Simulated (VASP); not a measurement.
Wanted: the native input for a VASP 6.6.1 run.

| Item | Value |
| --- | --- |
| Task | single point |
| Functional | PBE |
| Potentials or basis | VASP PAW PBE potentials, release 64 (Cs_sv, Se) |
| Cutoff | 520 eV |
| k mesh | 12 × 12 × 6 |
| Occupations | gaussian, width 0.1 eV |
| Spin | no spin polarisation |
| Dipole correction | no |
| Further INCAR settings | ALGO = Normal; EDIFF = 1e-06; NBANDS = 23 |

The structure of CsSe lies in POSCAR:

```
CsSe
1.0
    4.7785742077      0.0000000000      0.0000000000
   -2.3892871039      4.1383666578      0.0000000000
    0.0000000000      0.0000000000      9.7450606927
Cs Se
2 2
Direct
    0.0000000000      0.0000000000      0.0000000000
    0.0000000000      0.0000000000      0.5000000000
    0.6666666667      0.3333333333      0.7500000000
    0.3333333333      0.6666666667      0.2500000000
```

The cell was generated, and may not be a known phase.

The input as run:

INCAR

```
SYSTEM = CsSe
PREC     = Accurate       ! precision mode
ENCUT    = 520            ! plane-wave cutoff, eV
EDIFF    = 1E-6           ! SCF threshold, eV
ISMEAR   = 0              ! smearing method
SIGMA    = 0.1            ! smearing width, eV
LREAL    = .False.        ! projectors in reciprocal space
LASPH    = .True.         ! aspherical terms in the spheres
NELM     = 100            ! most SCF steps
ALGO     = Normal         ! electronic algorithm
ISIF     = 2              ! what is computed and relaxed
LWAVE    = .False.        ! write WAVECAR
LCHARG   = .False.        ! write CHGCAR
GGA      = PE             ! functional
NBANDS   = 23             ! bands
```

KPOINTS

```
regular mesh
0
Gamma
  12 12 6
  0 0 0
```

Potentials or basis: VASP PAW PBE potentials, release 64 (Cs_sv, Se).

Launch:

```sh
$ cat potpaw_PBE.64/Cs_sv/POTCAR potpaw_PBE.64/Se/POTCAR > POTCAR
$ mpirun -np 1 vasp_std > vasp.out
```

Results of the run:

```json
{"Pressure": "0.0 GPa", "Band gap on the k mesh": "zero (bands 15 and 16 overlap by 0.42 eV)"}
```

Caveat: spin-orbit coupling is left out, which moves the levels of the heavy elements.

It took 2.5 min on 1 thread of AMD EPYC 9R45 (Zen 5) (shared host), peak memory 0.46 GiB.
